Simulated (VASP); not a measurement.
# Si (R-3m) in VASP: single point with PBE

Aim: the single point of Si with PBE.

Program: VASP 6.6.1. These are calculated values, not measurements. Logs are shortened: lines on timing, memory, paths and dates and some standing lists are left out, and cuts for length are marked.

## (1) The cell of the first run

The structure is trigonal, space group R-3m (No. 166). Conventional cell: a = 4.063 Å, b = 4.063 Å, c = 9.300 Å, α = 90.00°, β = 90.00°, γ = 120.00°. Within 3.1 Å of Si (site symmetry 3m) lie 4 Si at 2.37 to 2.46 Å.

## (2) Single point, PBE

INCAR

```
SYSTEM = Si
PREC = Accurate ; ENCUT = 500
EDIFF = 1E-6 ; ISMEAR = 0
SIGMA = 0.02 ; LREAL = .FALSE.
LASPH = .TRUE. ; NELM = 120
ALGO = Normal ; ISIF = 2
LWAVE = .FALSE. ; LCHARG = .FALSE.
GGA = PE ; NBANDS = 11
GGA_COMPAT = .FALSE.
```

KPOINTS

```
Automatic mesh
0
G
  9 9 12
  0 0 0
```

POSCAR

```
Si
1.0
    4.0626003764      0.0000000000      0.0000281720
   -2.0313001881      3.5183151314     -0.0000281720
    2.0313208325     -1.1727836295      3.0999557025
Si
2
Direct
    0.0025562085     -0.0025562085     -0.0076676560
    0.7474437915      0.2525562085      0.7576676560
```

Potentials or basis: VASP PAW PBE potentials, release 64 (Si).

Run with:

```console
cat potpaw_PBE.64/Si/POTCAR > POTCAR
mpirun -np 1 vasp_std > vasp.out
```

OUTCAR:

```text
SYSTEM = Si
   PREC = Accurate
   ENCUT = 500
   EDIFF = 1E-6
   ISMEAR = 0
   LREAL = .FALSE.
   LASPH = .TRUE.
   NELM = 120
   ISIF = 2
   GGA = PE

 ion  position               nearest neighbor table
   1  0.003  0.997  0.992-   2 2.37   2 2.46   2 2.46   2 2.46
   2  0.747  0.253  0.758-   1 2.37   1 2.46   1 2.46   1 2.46

  LATTYP: Found a base centered monoclinic cell.
 ALAT       =     6.6286916557
 B/A-ratio  =     0.6128811819
 C/A-ratio  =     0.5864414961
 COS(beta)  =    -0.5323568047

  Lattice vectors:

 A1 = (  -0.0000206444,  -2.3455315019,  -3.0999275305)
 A2 = (   2.0312795439,   1.1727836295,  -3.0999275305)
 A3 = (   2.0313208325,  -1.1727836295,   3.0999557025)

Analysis of symmetry for initial positions (statically):
=====================================================================
 Subroutine PRICEL returns:
 Original cell was already a primitive cell.

 Routine SETGRP: Setting up the symmetry group for a
 base centered monoclinic supercell.

 Subroutine GETGRP returns: Found  4 space group operations
 (whereof  2 operations were pure point group operations)
 out of a pool of  4 trial point group operations.

The static configuration has the point symmetry C_1h.
 The point group associated with its full space group is C_2h.

Analysis of symmetry for dynamics (positions and initial velocities):
=====================================================================
 Subroutine PRICEL returns:
 Original cell was already a primitive cell.

 Routine SETGRP: Setting up the symmetry group for a
 base centered monoclinic supercell.

 Subroutine GETGRP returns: Found  4 space group operations
 (whereof  2 operations were pure point group operations)
 out of a pool of  4 trial point group operations.

The dynamic configuration has the point symmetry C_1h.
 The point group associated with its full space group is C_2h.

 Subroutine INISYM returns: Found  4 space group operations
 (whereof  2 operations are pure point group operations),
 and found     1 'primitive' translations

----------------------------------------------------------------------------------------

                                     Primitive cell

  volume of cell :      44.3090

  direct lattice vectors                    reciprocal lattice vectors
     4.062600376  0.000000000  0.000028172     0.246148510  0.142113047 -0.107530163
    -2.031300188  3.518315131 -0.000028172    -0.000000746  0.284227386  0.107530163
     2.031320833 -1.172783630  3.099955702    -0.000002237  0.000001292  0.322587209

  length of vectors
     4.062600376  4.062600376  3.887339852     0.303888044  0.303888044  0.322587209

  position of ions in fractional coordinates (direct lattice)
     0.002556209  0.997443791  0.992332344
     0.747443791  0.252556209  0.757667656

  ion indices of the primitive-cell ions
   primitive index   ion index
                 1           1
                 2           2

----------------------------------------------------------------------------------------

 KPOINTS: Automatic mesh

Automatic generation of k-mesh.
 Grid dimensions read from file:
 generate k-points for:    9    9   12

 Generating k-lattice:

  Cartesian coordinates                     Fractional coordinates (reciprocal lattice)
     0.027349834  0.015790339 -0.011947796     0.111111111  0.000000000 -0.000000000
    -0.000000083  0.031580821  0.011947796     0.000000000  0.111111111  0.000000000
    -0.000000186  0.000000108  0.026882267     0.000000000  0.000000000  0.083333333

  Length of vectors
     0.033765338  0.033765338  0.026882267

  Shift w.r.t. Gamma in fractional coordinates (k-lattice)
     0.000000000  0.000000000  0.000000000

 Subroutine IBZKPT returns following result:
 ===========================================

 Found    275 irreducible k-points:

 Following reciprocal coordinates:
            Coordinates               Weight
  0.000000  0.000000  0.000000      1.000000
  0.111111 -0.000000 -0.000000      4.000000
  0.222222 -0.000000  0.000000      4.000000
  0.333333 -0.000000 -0.000000      4.000000
  0.444444 -0.000000  0.000000      4.000000
  0.111111  0.111111 -0.000000      2.000000
[... 16 lines left out ...]
 -0.333333  0.333333  0.000000      2.000000
  0.444444  0.444444 -0.000000      2.000000
 [... further k-points ...]
   k-points           NKPTS =    275   k-points in BZ     NKDIM =    275   number of bands    NBANDS=     11
   number of dos      NEDOS =    301   number of ions     NIONS =      2
   total plane-waves  NPLWV =  25200
   dimension x,y,z NGX =    30 NGY =   30 NGZ =   28
   dimension x,y,z NGXF=    60 NGYF=   60 NGZF=   56
   ions per type =               2
   NGX,Y,Z   is equivalent  to a cutoff of  12.28, 12.28, 11.97 a.u.
   NGXF,Y,Z  is equivalent  to a cutoff of  24.55, 24.55, 23.95 a.u.
 SYSTEM =  Si
   PREC   = accura    normal or accurate (medium, high low for compatibility)
   ISTART =      0    job   : 0-new  1-cont  2-samecut
   ICHARG =      2    charge: 1-file 2-atom 10-const
   ISPIN  =      1    spin polarized calculation?
   LNONCOLLINEAR =      F non collinear calculations
   LSORBIT =      F    spin-orbit coupling
   LASPH  =      T    aspherical Exc in radial PAW
   ENCUT  =  500.0 eV  36.75 Ry    6.06 a.u.   7.41  7.41  7.09*2*pi/ulx,y,z
   NELM   =    120;   NELMIN=  2; NELMDL= -5     # of ELM steps
   EDIFF  = 0.1E-05   stopping-criterion for ELM
   LREAL  =      F    real-space projection
   EDIFFG = 0.1E-04   stopping-criterion for IOM
   NSW    =      0    number of steps for IOM
   IBRION =     -1    ionic relax: 0-MD 1-quasi-New 2-CG
   NFREE  =      0    steps in history (QN), initial steepest desc. (CG)
   ISIF   =      2    stress and relaxation
   ISYM   =      2    0-nonsym 1-usesym 2-fastsym
   POTIM  = 0.5000    time-step for ionic-motion
   TEBEG  =    0.0;   TEEND  =   0.0 temperature during run
   PSTRESS=    0.0 pullay stress
   NELECT =       8.0000    total number of electrons
   NUPDOWN=      -1.0000    fix difference up-down
   EMIN   =  10.00;   EMAX   =-10.00  energy-range for DOS
   EFERMI =   0.00;   METHOD = LEGACY
   ISMEAR =     0;   SIGMA  =   0.02  broadening in eV -4-tet -1-fermi 0-gaus
   EFERMI_NEDOS =   21; number of points for ismear=-14 and -15
   IALGO  =     38    algorithm
   IMIX   =      4    mixing-type and parameters
     AMIX     =   0.40;   BMIX     =  1.00
     AMIX_MAG =   1.60;   BMIX_MAG =  1.00
  volume/ion in A,a.u.               =      22.15       149.51
  Fermi-wavevector in a.u.,A,eV,Ry     =   0.925282  1.748530 11.648592  0.856147
  Thomas-Fermi vector in A             =   2.051120
   LORBIT       =      0    0 simple, 1 ext, 2 COOP (PROOUT), +10 PAW based schemes
   GGA     = PE    functional components
   LHFCALC =     F    Hartree Fock is set to
   AEXX    =    0.0000 exact exchange contribution
   IVDW    =     0    specifies the selected vdW correction
   LEPSILON=     F    determine dielectric tensor
   LRPA    =     F    only Hartree local field effects (RPA)
 non-spin polarized calculation
 Gauss-broadening in eV      SIGMA  =   0.02
  energy-cutoff  :      500.00
  volume of cell :       44.31
 maximum number of plane-waves:      1148
 NGX is ok and might be reduce to    30

 number of electron       8.0000000 magnetization

 Free energy of the ion-electron system (eV)
  ---------------------------------------------------
  ext. energy  EPLUGINS =         0.00000000
  ---------------------------------------------------
  free energy    TOTEN  =       -10.72458788 eV

  energy without entropy =      -10.72458788  energy(sigma->0) =      -10.72458788

 E-fermi :   5.2136     XC(G=0):  -9.0209

 val. band max:        5.1200259022   @ k =   0.0000   0.0000   0.0000
 cond. band min:       5.3991641946   @ k =  -0.0000   0.0000   0.5000
 fundamental gap:      0.2791382924
 Fermi energy:         5.2135588989

 k-point     1 :       0.0000    0.0000    0.0000
  band No.  band energies     occupation
      1      -6.4431      2.00000
      2       4.7215      2.00000
      3       4.7215      2.00000
      4       5.1200      2.00000
      5       6.6473      0.00000
      6       7.1465      0.00000
      7       7.1466      0.00000
      8       8.3259      0.00000
      9      12.4827      0.00000
     10      12.5436      0.00000
     11      12.5438      0.00000

 k-point     2 :       0.1111   -0.0000   -0.0000
  band No.  band energies     occupation
      1      -6.3005      2.00000
      2       3.3696      2.00000
      3       4.5405      2.00000
      4       4.8604      2.00000
      5       6.9606      0.00000
      6       7.4446      0.00000
      7       7.9219      0.00000
      8       8.7586      0.00000
      9      12.1162      0.00000
     10      12.2509      0.00000
     11      13.0557      0.00000

 k-point     3 :       0.2222   -0.0000    0.0000
  band No.  band energies     occupation
      1      -5.8835      2.00000
      2       1.4384      2.00000
      3       4.2078      2.00000
      4       4.4614      2.00000
      5       6.7526      0.00000
      6       7.9709      0.00000
      7       8.4800      0.00000
      8      10.4315      0.00000
      9      11.7534      0.00000
     10      12.2759      0.00000
     11      13.6914      0.00000
[... 267 lines left out ...]
 k-point    23 :      -0.3333    0.3333    0.0000
  band No.  band energies     occupation
      1      -4.6985      2.00000
      2      -0.0754      2.00000
      3       2.4286      2.00000
      4       2.9155      2.00000
      5       5.6692      0.00000
      6       7.0232      0.00000
      7      11.4895      0.00000
      8      11.6475      0.00000
      9      13.7532      0.00000
     10      14.5510      0.00000
     11      17.0470      0.00000

 k-point    24 :       0.4444    0.4444   -0.0000
  band No.  band energies     occupation
      1      -2.8291      2.00000
      2      -2.4347      2.00000
      3       1.5991      2.00000
      4       2.6080      2.00000
      5       6.1359      0.00000
      6       6.2170      0.00000
      7      12.9181      0.00000
      8      14.0430      0.00000
      9      14.0527      0.00000
     10      14.9956      0.00000
     11      16.9075      0.00000

 [... further k-points ...]

------------------------ aborting loop because EDIFF is reached ----------------------------------------

  FORCE on cell =-STRESS in cart. coord.  units (eV):
  Direction    XX          YY          ZZ          XY          YZ          ZX
  --------------------------------------------------------------------------------------
  -------------------------------------------------------------------------------------
  Total       -2.4445268     -2.4444752      0.0010390      0.0000446      0.0000009     -0.0000016
  in kB      -88.3921464    -88.3902825      0.0375684      0.0016142      0.0000338     -0.0000584
  external PRESSURE =     -58.9149535 kB  Pullay stress =       0.0000000 kB

 VOLUME and BASIS-vectors are now :
 -----------------------------------------------------------------------------
  energy-cutoff  :      500.00
  volume of cell :       44.31
      direct lattice vectors                 reciprocal lattice vectors
     4.062600376  0.000000000  0.000028172     0.246148510  0.142113047 -0.107530163
    -2.031300188  3.518315131 -0.000028172    -0.000000746  0.284227386  0.107530163
     2.031320833 -1.172783630  3.099955702    -0.000002237  0.000001292  0.322587209

 POSITION                                       TOTAL-FORCE (eV/Angst)
 -----------------------------------------------------------------------------------
      0.00002      2.34553      3.07616         0.000011     -0.000006      0.004190
      4.06261     -0.00001      2.34875        -0.000011      0.000006     -0.004190
 -----------------------------------------------------------------------------------
    total drift:                               -0.000000     -0.000000     -0.000000

  FREE ENERGIE OF THE ION-ELECTRON SYSTEM (eV)
  ---------------------------------------------------
  free  energy   TOTEN  =       -10.7245878847 eV

  energy  without entropy=      -10.7245878847  energy(sigma->0) =      -10.72458788
```

It took 90 s on 1 thread of AMD EPYC 7R43 (Zen 3), shared host; peak memory 0.19 GiB.

What came out:

```yaml
Free_energy: -10.7246 eV
Pressure: -5.9 GPa
Largest_force: 0.004 eV/Å
Band_gap_on_the_k_mesh: 0.28 eV (least direct gap 1.53 eV)
```

Forces on the atoms (eV/Å):
```
Si   0.000  0.000  0.004
Si   0.000  0.000 -0.004
```

Stress tensor (GPa, compression positive):
```
-8.84  0.00  0.00
 0.00 -8.84  0.00
 0.00  0.00  0.00
```

Levels at points of the mesh, in eV from the valence-band top:
| k point | band 1 | band 2 | band 3 | band 4 | band 5 | band 6 | band 7 | band 8 |
| --- | --- | --- | --- | --- | --- | --- | --- | --- |
| (0.00, 0.00, 0.00) | -11.56 | -0.40 | -0.40 | 0.00 | 1.53 | 2.03 | 2.03 | 3.21 |
| (0.00, 0.00, 0.50) | -9.13 | -6.74 | -1.69 | -1.69 | 0.28 | 2.84 | 2.84 | 6.84 |

Caveat: the stress differs along the axes, from -9 to 0 GPa. A k mesh can miss the band edges.
